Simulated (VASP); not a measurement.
# Na16H (a cell with a defect) in VASP: notebook, part 2 of 2

VASP 6.6.1.

## Step 3: Single point, r2SCAN+D3(BJ)

File POSCAR:

```
Na16H
1.0
    8.4600000000      0.0000000000      0.0000000000
    0.0000000000      8.4600000000      0.0000000000
    0.0000000000      0.0000000000      8.4600000000
Na H
16 1
Direct
    0.0297872340     -0.0362174941      0.0037943262
    0.5451418440     -0.0599527187      0.0458510638
   -0.0004373522      0.5449527187     -0.0822931442
   -0.0146453901     -0.0260756501      0.4755200946
    0.2489243499      0.2855200946      0.2268321513
    0.5032387707      0.4975059102      0.0049290780
    0.4830969267      0.0276122931      0.4349408983
    0.7979669031      0.3016666667      0.2927541371
   -0.0192434988      0.4556737589      0.5245508274
    0.2339361702      0.6782151300      0.1735224586
    0.2352836879      0.2047635934      0.7627423168
    0.4567375887      0.5876004728      0.5146217494
    0.7226359338      0.8143144208      0.3045035461
    0.7507210402      0.2532033097      0.7248817967
    0.2656382979      0.7633569740      0.7855910165
    0.7657092199      0.6955200946      0.8019739953
    0.1632151300      0.4409574468      0.6720449173
```

File INCAR.step1:

```
SYSTEM = Na16H
PREC = Accurate
ENCUT = 520
ISMEAR = -1
SIGMA = 0.1
LREAL = Auto
LASPH = .True.
NELM = 80
NBANDS = 70
GGA = PE
ALGO = Normal
EDIFF = 1E-4
LWAVE = .True.
LCHARG = .False.
```

File INCAR.step2:

```
SYSTEM = Na16H
PREC = Accurate
ENCUT = 520
EDIFF = 1E-6
ISMEAR = -1
SIGMA = 0.1
LREAL = Auto
LASPH = .True.
NELM = 80
ALGO = Normal
ISIF = 2
LWAVE = .False.
LCHARG = .True.
METAGGA = R2SCAN
LMIXTAU = .True.
IVDW = 12
VDW_S6 = 1.0
VDW_S8 = 0.78981345
VDW_A1 = 0.49484001
VDW_A2 = 5.73083694
LELF = .True.
LVHAR = .True.
NBANDS = 70
ISTART = 1
```

File KPOINTS:

```
Automatic mesh
0
Gamma
  2 2 2
  0 0 0
```

Potentials or basis: VASP PAW PBE potentials, release 64 (Na_pv, H).

On the command line:

```
$ cat potpaw_PBE.64/Na_pv/POTCAR potpaw_PBE.64/H/POTCAR > POTCAR
$ cp INCAR.step1 INCAR
$ mpirun -np 1 vasp_std > vasp.out
$ cp INCAR.step2 INCAR
$ mpirun -np 1 vasp_std > vasp.out
```

OUTCAR:

```text
SYSTEM = Na16H
   PREC = Accurate
   ENCUT = 520
   EDIFF = 1E-6
   ISMEAR = -1
   LREAL = Auto
   LASPH = .True.
   NELM = 80
   ISIF = 2
   METAGGA = R2SCAN
   IVDW = 12
   ISTART = 1
 IVDW          = 12

 ion  position               nearest neighbor table
   1  0.030  0.964  0.004-
   2  0.545  0.940  0.046-
   3  1.000  0.545  0.918-  16 2.55
   4  0.985  0.974  0.476-
   5  0.249  0.286  0.227-
   6  0.503  0.498  0.005-
   7  0.483  0.028  0.435-
   8  0.798  0.302  0.293-
   9  0.981  0.456  0.525-
  10  0.234  0.678  0.174-
  11  0.235  0.205  0.763-
  12  0.457  0.588  0.515-
  13  0.723  0.814  0.305-
  14  0.751  0.253  0.725-
  15  0.266  0.763  0.786-
  16  0.766  0.696  0.802-   3 2.55
  17  0.163  0.441  0.672-

  LATTYP: Found a simple cubic cell.
 ALAT       =     8.4600000000

  Lattice vectors:

 A1 = (   8.4600000000,   0.0000000000,   0.0000000000)
 A2 = (   0.0000000000,   8.4600000000,   0.0000000000)
 A3 = (   0.0000000000,   0.0000000000,   8.4600000000)

Analysis of symmetry for initial positions (statically):
=====================================================================
 Subroutine PRICEL returns:
 Original cell was already a primitive cell.

 Routine SETGRP: Setting up the symmetry group for a
 simple cubic supercell.

 Subroutine GETGRP returns: Found  1 space group operations
 (whereof  1 operations were pure point group operations)
 out of a pool of 48 trial point group operations.

[... 139 lines left out ...]
   NUPDOWN=      -1.0000    fix difference up-down
   EMIN   =  10.00;   EMAX   =-10.00  energy-range for DOS
   EFERMI =   0.00;   METHOD = LEGACY
   ISMEAR =    -1;   SIGMA  =   0.10  broadening in eV -4-tet -1-fermi 0-gaus
   EFERMI_NEDOS =   21; number of points for ismear=-14 and -15
   IALGO  =     38    algorithm
   IMIX   =      4    mixing-type and parameters
     AMIX     =   0.40;   BMIX     =  1.00
     AMIX_MAG =   1.60;   BMIX_MAG =  1.00
  volume/ion in A,a.u.               =      35.62       240.36
  Fermi-wavevector in a.u.,A,eV,Ry     =   0.935543  1.767921 11.908383  0.875241
  Thomas-Fermi vector in A             =   2.062462
   LORBIT       =      0    0 simple, 1 ext, 2 COOP (PROOUT), +10 PAW based schemes
   METAGGA = R2SCAN    functional components
   LHFCALC =     F    Hartree Fock is set to
   AEXX    =    0.0000 exact exchange contribution
   IVDW    =    12    specifies the selected vdW correction
   LEPSILON=     F    determine dielectric tensor
   LRPA    =     F    only Hartree local field effects (RPA)
 non-spin polarized calculation
  energy-cutoff  :      520.00
  volume of cell :      605.50
 maximum number of plane-waves:     16384
 NGX is ok and might be reduce to    64

 number of electron     113.0000016 magnetization

 Free energy of the ion-electron system (eV)
  ---------------------------------------------------
  ext. energy  EPLUGINS =         0.00000000
  ---------------------------------------------------
  free energy    TOTEN  =       -57.80184313 eV

  energy without entropy =      -57.45536474  energy(sigma->0) =      -57.62860394

 E-fermi :   0.1718     XC(G=0):  -6.8460

 val. band max:        0.1578703876   @ k =   0.5000   0.5000   0.0000
 cond. band min:       0.1876680362   @ k =   0.5000   0.0000   0.5000
 fundamental gap:      0.0297976486
 Fermi energy:         0.1718054093

 k-point     1 :       0.0000    0.0000    0.0000
  band No.  band energies     occupation
      1     -26.2203      2.00000
      2     -26.0590      2.00000
      3     -26.0327      2.00000
      4     -26.0314      2.00000
      5     -26.0294      2.00000
      6     -26.0050      2.00000
[... 557 lines left out ...]
     67       2.7276      0.00000
     68       2.8427      0.00000
 [bands above 68 left out]

------------------------ aborting loop because EDIFF is reached ----------------------------------------

 Edisp (eV)   -1.15424

 E8    (eV) :    -0.4451

  FORCE on cell =-STRESS in cart. coord.  units (eV):
  Direction    XX          YY          ZZ          XY          YZ          ZX
  --------------------------------------------------------------------------------------
  -------------------------------------------------------------------------------------
  Total       2.70453     0.64189     2.32692    -0.78265     0.14157     1.50699
  in kB       7.15634     1.69847     6.15717    -2.07094     0.37460     3.98759
  external pressure =        5.00 kB  Pullay stress =        0.00 kB

 VOLUME and BASIS-vectors are now :
 -----------------------------------------------------------------------------
  energy-cutoff  :      520.00
  volume of cell :      605.50
      direct lattice vectors                 reciprocal lattice vectors
     8.460000000  0.000000000  0.000000000     0.118203310  0.000000000  0.000000000
     0.000000000  8.460000000  0.000000000     0.000000000  0.118203310  0.000000000
     0.000000000  0.000000000  8.460000000     0.000000000  0.000000000  0.118203310

 POSITION                                       TOTAL-FORCE (eV/Angst)
 -----------------------------------------------------------------------------------
      0.25200      8.15360      0.03210        -0.290765      0.271521      0.192108
      4.61190      7.95280      0.38790        -0.243919      0.375867     -0.466028
      8.45630      4.61030      7.76380         0.538879     -0.834908      0.335979
      8.33610      8.23940      4.02290         0.364725      0.015996      0.238081
      2.10590      2.41550      1.91900        -0.088683     -0.218943     -0.006007
      4.25740      4.20890      0.04170         0.247951     -0.181721      0.007030
[... 9 lines left out ...]
      6.47790      5.88410      6.78470        -0.661667      0.685578     -0.534620
      1.38080      3.73050      5.68550         0.399523      0.241191      0.471171
 -----------------------------------------------------------------------------------
    total drift:                                0.056177     -0.004114      0.119428

  FREE ENERGIE OF THE ION-ELECTRON SYSTEM (eV)
  ---------------------------------------------------
  free  energy   TOTEN  =       -58.9560830950 eV

  energy  without entropy=      -58.6096047074  energy(sigma->0) =      -58.78284390
```

OUTCAR.step1:

```text
SYSTEM = Na16H
   PREC = Accurate
   ENCUT = 520
   ISMEAR = -1
   LREAL = Auto
   LASPH = .True.
[... 821 lines left out ...]
      4.25740      4.20890      0.04170         0.226544     -0.186986     -0.034852
[... 9 lines left out ...]
      6.47790      5.88410      6.78470        -0.679177      0.663083     -0.529389
      1.38080      3.73050      5.68550         0.391672      0.201508      0.444101
 -----------------------------------------------------------------------------------
    total drift:                                0.000306     -0.001711     -0.003679

  FREE ENERGIE OF THE ION-ELECTRON SYSTEM (eV)
  ---------------------------------------------------
  free  energy   TOTEN  =       -22.0095408751 eV

  energy  without entropy=      -21.6465552680  energy(sigma->0) =      -21.82804807
```

Wall time 9.2 min (1 thread of Intel Xeon 6975P-C (Granite Rapids), shared host); peak memory 0.73 GiB.

Results:

- Free energy: -58.9561 eV
- Pressure: 0.5 GPa
- Largest force: 1.093 eV/Å
- Band gap on the k mesh: zero (an odd number of electrons rules out a gap without spin polarisation)
- Dispersion energy per atom: -0.068 eV

Forces on the atoms (eV/Å):
```
Na  -0.291  0.272  0.192
Na  -0.244  0.376 -0.466
Na   0.539 -0.835  0.336
Na   0.365  0.016  0.238
Na  -0.089 -0.219 -0.006
Na   0.248 -0.182  0.007
Na  -0.277  0.174  0.397
Na  -0.432 -0.150 -0.640
Na   0.219  0.528 -0.232
Na  -0.098  0.346  0.568
Na   0.091  0.224 -0.084
Na   0.007 -0.401 -0.016
Na   0.425 -0.808 -0.082
Na  -0.291 -0.318  0.253
Na   0.091  0.049 -0.403
Na  -0.662  0.686 -0.535
H    0.400  0.241  0.471
```

Levels at points of the mesh, in eV from the Fermi level:
```tsv
k point	band 52	band 53	band 54	band 55	band 56	band 57	band 58	band 59	band 60	band 61
(0.00, 0.00, 0.00)	-1.09	-1.02	-0.92	-0.79	-0.27	0.74	0.79	0.86	0.93	0.94
(0.50, 0.00, 0.00)	-0.76	-0.68	-0.57	-0.50	-0.31	-0.26	-0.21	0.58	1.32	1.44
(0.00, 0.50, 0.00)	-0.75	-0.71	-0.55	-0.47	-0.45	-0.26	-0.24	0.72	1.32	1.40
(0.00, 0.00, 0.50)	-0.64	-0.61	-0.58	-0.51	-0.47	-0.34	-0.26	0.62	1.33	1.39
(0.50, 0.50, 0.00)	-2.05	-1.32	-0.08	-0.01	0.03	0.06	0.13	0.21	0.24	1.14
(0.00, 0.50, 0.50)	-2.00	-1.29	-0.15	-0.08	0.06	0.09	0.12	0.24	0.27	1.06
(0.50, 0.00, 0.50)	-2.11	-1.25	-0.07	-0.02	0.02	0.07	0.12	0.14	0.28	1.21
(0.50, 0.50, 0.50)	-1.66	-1.59	-1.54	-1.41	-1.30	0.19	2.05	2.12	2.16	2.27
```

Caveat: the k points lie up to 0.37 Å⁻¹ apart, too coarse for converged energies and pressures of a metal; the PAW data sets were made with another functional, which shifts forces and pressure a little.

The gap in the log of VASP goes by the Fermi energy; the results here count the filled bands.